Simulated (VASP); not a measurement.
# Zr2N (P4_2/mnm) in VASP: a series of runs, part 2 of 2

VASP 6.6.1. Earlier steps stand in the parts before.

## Step 3: Single point, PBEsol

This run uses another cell than the first one, of 15.66 Å³/atom.

Input file INCAR:

```
PREC = Accurate
ENCUT = 520
EDIFF = 1E-6
ISMEAR = 0
SIGMA = 0.1
LREAL = False
LASPH = True
NELM = 80
ALGO = Normal
ISIF = 2
LWAVE = False
LCHARG = False
GGA = PS
NBANDS = 38
```

Input file KPOINTS:

```
Automatic mesh
0
Gamma
  2 2 4
```

Input file POSCAR:

```
Zr2N
1.0
    5.3552421598      0.0000000000      0.0000000000
    0.0000000000      5.3552421598      0.0000000000
    0.0000000000      0.0000000000      3.2770623748
Zr N
4 2
Direct
    0.2939081904      0.2939081904      0.0000000000
    0.7060918096      0.7060918096      0.0000000000
    0.7939081904      0.2060918096      0.5000000000
    0.2060918096      0.7939081904      0.5000000000
    0.0000000000      0.0000000000      0.0000000000
    0.5000000000      0.5000000000      0.5000000000
```

Potentials or basis: VASP PAW PBE potentials, release 64 (Zr_sv, N).

The run is started by

```bash
cat potpaw_PBE.64/Zr_sv/POTCAR potpaw_PBE.64/N/POTCAR > POTCAR
mpirun -np 1 vasp_std > vasp.out
```

OUTCAR:

```text
PREC = Accurate
   ENCUT = 520
   EDIFF = 1E-6
   ISMEAR = 0
   LREAL = False
   LASPH = True
   NELM = 80
   ISIF = 2
   GGA = PS

 ion  position               nearest neighbor table
   1  0.294  0.294  0.000-   5 2.23   6 2.26   6 2.26   2 3.12   4 3.17   3 3.17   4 3.17   3 3.17
                             4 3.17   4 3.17   3 3.17   3 3.17   2 3.84   2 3.84
   2  0.706  0.706  0.000-   5 2.23   6 2.26   6 2.26   1 3.12   4 3.17   3 3.17   4 3.17   3 3.17
                             3 3.17   3 3.17   4 3.17   4 3.17   1 3.84   1 3.84
   3  0.794  0.206  0.500-   6 2.23   5 2.26   5 2.26   4 3.12   1 3.17   1 3.17   2 3.17   2 3.17
                             2 3.17   2 3.17   1 3.17   1 3.17   4 3.84   4 3.84
   4  0.206  0.794  0.500-   6 2.23   5 2.26   5 2.26   3 3.12   1 3.17   1 3.17   2 3.17   2 3.17
                             1 3.17   1 3.17   2 3.17   2 3.17   3 3.84   3 3.84
   5  0.000  0.000  0.000-   1 2.23   2 2.23   3 2.26   4 2.26   3 2.26   4 2.26
   6  0.500  0.500  0.500-   3 2.23   4 2.23   1 2.26   2 2.26   1 2.26   2 2.26

  LATTYP: Found a simple tetragonal cell.
 ALAT       =     5.3552421598
 C/A-ratio  =     0.6119354227

  Lattice vectors:

 A1 = (   5.3552421598,   0.0000000000,   0.0000000000)
 A2 = (   0.0000000000,   5.3552421598,   0.0000000000)
 A3 = (   0.0000000000,   0.0000000000,   3.2770623748)

Analysis of symmetry for initial positions (statically):
=====================================================================
 Subroutine PRICEL returns:
 Original cell was already a primitive cell.

 Routine SETGRP: Setting up the symmetry group for a
 simple tetragonal supercell.

 Subroutine GETGRP returns: Found 16 space group operations
 (whereof  8 operations were pure point group operations)
 out of a pool of 16 trial point group operations.

The static configuration has the point symmetry D_2h.
 The point group associated with its full space group is D_4h.

Analysis of symmetry for dynamics (positions and initial velocities):
=====================================================================
[... 127 lines left out ...]
   LORBIT       =      0    0 simple, 1 ext, 2 COOP (PROOUT), +10 PAW based schemes
   GGA     = PS    functional components
   LHFCALC =     F    Hartree Fock is set to
   AEXX    =    0.0000 exact exchange contribution
   IVDW    =     0    specifies the selected vdW correction
   LEPSILON=     F    determine dielectric tensor
   LRPA    =     F    only Hartree local field effects (RPA)
 non-spin polarized calculation
 Gauss-broadening in eV      SIGMA  =   0.10
  energy-cutoff  :      520.00
  volume of cell :       93.98
 maximum number of plane-waves:      2556
 NGX is ok and might be reduce to    40

 number of electron      57.9999998 magnetization

 Free energy of the ion-electron system (eV)
  ---------------------------------------------------
  ext. energy  EPLUGINS =         0.00000000
  ---------------------------------------------------
  free energy    TOTEN  =       -61.96858889 eV

  energy without entropy =      -61.92979830  energy(sigma->0) =      -61.94919359

 E-fermi :   9.8430     XC(G=0): -11.9813

 val. band max:        9.7904651987   @ k =   0.5000   0.5000   0.2500
 cond. band min:       9.8659471285   @ k =   0.5000   0.0000   0.2500
 fundamental gap:      0.0754819298
 Fermi energy:         9.8430050533

 k-point     1 :       0.0000    0.0000    0.0000
  band No.  band energies     occupation
      1     -38.5875      2.00000
      2     -38.4300      2.00000
      3     -38.4300      2.00000
      4     -38.3577      2.00000
      5     -17.6195      2.00000
      6     -16.9777      2.00000
[... 358 lines left out ...]
     37      14.7649      0.00000
     38      14.7649      0.00000

------------------------ aborting loop because EDIFF is reached ----------------------------------------

  FORCE on cell =-STRESS in cart. coord.  units (eV):
  Direction    XX          YY          ZZ          XY          YZ          ZX
  --------------------------------------------------------------------------------------
  -------------------------------------------------------------------------------------
  Total        0.1128163      0.1128163      0.1235240     -0.0000000      0.0000000      0.0000000
  in kB        1.9232664      1.9232664      2.1058091     -0.0000000      0.0000000      0.0000000
  external PRESSURE =       1.9841140 kB  Pullay stress =       0.0000000 kB

 VOLUME and BASIS-vectors are now :
 -----------------------------------------------------------------------------
  energy-cutoff  :      520.00
  volume of cell :       93.98
      direct lattice vectors                 reciprocal lattice vectors
     5.355242160  0.000000000  0.000000000     0.186732919  0.000000000  0.000000000
     0.000000000  5.355242160  0.000000000     0.000000000  0.186732919  0.000000000
     0.000000000  0.000000000  3.277062375     0.000000000  0.000000000  0.305151348

 POSITION                                       TOTAL-FORCE (eV/Angst)
 -----------------------------------------------------------------------------------
      1.57395      1.57395      0.00000        -0.002707     -0.002707      0.000000
      3.78129      3.78129      0.00000         0.002707      0.002707     -0.000000
      4.25157      1.10367      1.63853        -0.002707      0.002707     -0.000000
      1.10367      4.25157      1.63853         0.002707     -0.002707      0.000000
      0.00000      0.00000      0.00000         0.000000      0.000000      0.000000
      2.67762      2.67762      1.63853         0.000000      0.000000      0.000000
 -----------------------------------------------------------------------------------
    total drift:                                0.000000     -0.000000      0.000000

  FREE ENERGIE OF THE ION-ELECTRON SYSTEM (eV)
  ---------------------------------------------------
  free  energy   TOTEN  =       -61.9685888861 eV

  energy  without entropy=      -61.9297983010  energy(sigma->0) =      -61.94919359
```

OSZICAR:

```text
N       E                     dE             d eps       ncg     rms          rms(c)
DAV:   1     0.584535630548E+03    0.58454E+03   -0.31433E+04   684   0.155E+03
DAV:   2    -0.137223300618E+02   -0.59826E+03   -0.57979E+03   778   0.455E+02
DAV:   3    -0.661207502876E+02   -0.52398E+02   -0.51616E+02  1080   0.109E+02
DAV:   4    -0.693535536495E+02   -0.32328E+01   -0.32254E+01   986   0.243E+01
DAV:   5    -0.694857436722E+02   -0.13219E+00   -0.13215E+00   950   0.423E+00    0.363E+01
DAV:   6    -0.621577179285E+02    0.73280E+01   -0.40583E+01   862   0.267E+01    0.160E+01
DAV:   7    -0.620217275531E+02    0.13599E+00   -0.49543E+00   926   0.755E+00    0.827E+00
DAV:   8    -0.619834761499E+02    0.38251E-01   -0.47378E-01   812   0.328E+00    0.125E+00
DAV:   9    -0.619711182654E+02    0.12358E-01   -0.18291E-01   874   0.149E+00    0.695E-01
DAV:  10    -0.619684282522E+02    0.26900E-02   -0.33585E-02   852   0.862E-01    0.155E-01
DAV:  11    -0.619686281287E+02   -0.19988E-03   -0.11336E-03   874   0.203E-01    0.414E-02
DAV:  12    -0.619685882551E+02    0.39874E-04   -0.17374E-04   932   0.561E-02    0.968E-03
DAV:  13    -0.619685888861E+02   -0.63098E-06   -0.91326E-06   706   0.124E-02
   1 F= -.61968589E+02 E0= -.61949194E+02  d E =-.387906E-01
```

stdout:

```text
POSCAR found type information on POSCAR ZrN
 POSCAR found :  2 types and       6 ions
 scaLAPACK will be used
 -----------------------------------------------------------------------------
|                                                                             |
|                                                                             |
|     You enforced a specific xc type in the INCAR file but a different       |
|     I HOPE YOU KNOW WHAT YOU ARE DOING!                                     |
|                                                                             |
 -----------------------------------------------------------------------------

 LDA part: xc-table for (Slater+PW92), standard interpolation
 POSCAR, INCAR and KPOINTS ok, starting setup
 FFT: planning ... GRIDC
 FFT: planning ... GRID_SOFT
 FFT: planning ... GRID
 WAVECAR not read
 entering main loop
```

Run time: 19 s. Hardware: 1 thread of AMD EPYC 9R45 (Zen 5), shared host; peak memory 0.16 GiB.

What came out:

```yaml
Free_energy: -61.9686 eV
Pressure: 0.2 GPa
Largest_force: 0.004 eV/Å
Band_gap_on_the_k_mesh: zero (bands 29 and 30 overlap by 2.55 eV)
```

Forces in eV/Å, atoms in the order of the input:
```
Zr  -0.003 -0.003  0.000
Zr   0.003  0.003  0.000
Zr  -0.003  0.003  0.000
Zr   0.003 -0.003  0.000
N    0.000  0.000  0.000
N    0.000  0.000  0.000
```

Levels at points of the mesh, in eV from the Fermi level:
```
           k point  band 27  band 28  band 29  band 30  band 31  band 32  band 33  band 34
(0.00, 0.00, 0.00)     0.49     0.59     0.77     1.12     1.12     1.45     1.45     1.49
(0.50, 0.00, 0.00)    -0.92    -0.92     1.52     1.52     1.57     1.57     1.85     1.85
(0.50, 0.50, 0.00)    -1.06    -1.06     0.91     0.91     1.40     1.40     1.72     1.72
(0.00, 0.00, 0.50)    -1.05    -1.05    -1.03    -1.03     1.98     1.98     3.17     3.17
(0.50, 0.00, 0.50)    -0.79    -0.79    -0.70    -0.70     1.61     1.61     3.46     3.46
(0.50, 0.50, 0.50)    -0.90    -0.90    -0.13    -0.13     1.36     1.36     2.88     2.88
```

Caveat: the k points lie up to 0.59 Å⁻¹ apart, too coarse for converged energies and pressures of a metal; the PAW data sets were made with another functional, which shifts forces and pressure a little.

The gap in the log of VASP goes by the Fermi energy; the results here count the filled bands.